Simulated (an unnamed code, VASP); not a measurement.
# Ge in VASP and in the unnamed code

File INCAR:

```
  PREC = Accurate
  ENCUT = 520
  EDIFF = 1E-8
  ISMEAR = -1
  SIGMA = 0.08
  LREAL = F
  LASPH = T
  NELM = 150
  ALGO = Normal
  ISIF = 2
  LWAVE = F
  LCHARG = F
  MAGMOM = 0 0 0
  LORBIT = 11
  LSORBIT = T
  GGA_COMPAT = F
  LORBMOM = T
  GGA = PE
  LEFG = T
  NBANDS = 25
```

The input KPOINTS:

```
regular mesh
0
Gamma
  16 16 16
```

File POSCAR:

```
Ge
1.0
    0.0000000000      2.1605055718      2.1605055718
    2.1605055718      0.0000000000      2.1605055718
    2.1605055718      2.1605055718      0.0000000000
Ge
1
Direct
    0.0000000000      0.0000000000      0.0000000000
```

Input for the unnamed code:

```yaml
crystal:
  lattice:
    - [0.0, 2.1605055718, 2.1605055718]
    - [2.1605055718, 0.0, 2.1605055718]
    - [2.1605055718, 2.1605055718, 0.0]
  atoms:
    - { symbol: Ge, position: [0.0, 0.0, 0.0] }
kpoints:
  mp_grid: { grid: [16, 16, 16] }
scf:
  occupations: { method: fermi_dirac, width: 0.08 }
hamiltonian:
  xc: pbe
  pseudopotentials: { kind: paw_fr }
output:
  forces: true
  stress: true
  eigenvalues: true
  efg: { contact_densities: true }
magnetization:
  noncollinear: true
  spin_orbit: true
```

Alike in both runs: task electric field gradients; functional PBE; k mesh 16 × 16 × 16; occupations fermi-dirac, width 0.08 eV; non-collinear spin, spin-orbit coupling.

```csv
,VASP,unnamed code
version,VASP 6.6.1,unnamed code
potentials or method,"VASP PAW PBE potentials, release 64 (Ge_d)","PAW with the unnamed code's default frozen-core files, scalar-relativistic"
plane-wave cutoff (eV),520,420
valence electrons in the cell,14,14
```

```csv
,VASP,unnamed code,unnamed code less VASP
pressure (GPa),-1.8,-1.8,-0.02
```

Time and hardware:

|  | VASP | unnamed code |
| --- | --- | --- |
| wall time | not given | 26 s |
| run on | 1 core | 1 thread |
| processor | AMD EPYC 9R45 (Zen 5) | not recorded |
| launch command | `mpirun -np 1 vasp_ncl > vasp.out` | `dft run input.yaml --threads 1 --pin off --max-ram 2048MiB --backend cpu --events-out ev --progress --plain --runs-dir out` |

Each time is that of a single run on a host shared with other jobs, which can slow it. A time includes anything else that the run computed. The unnamed code was a development build.
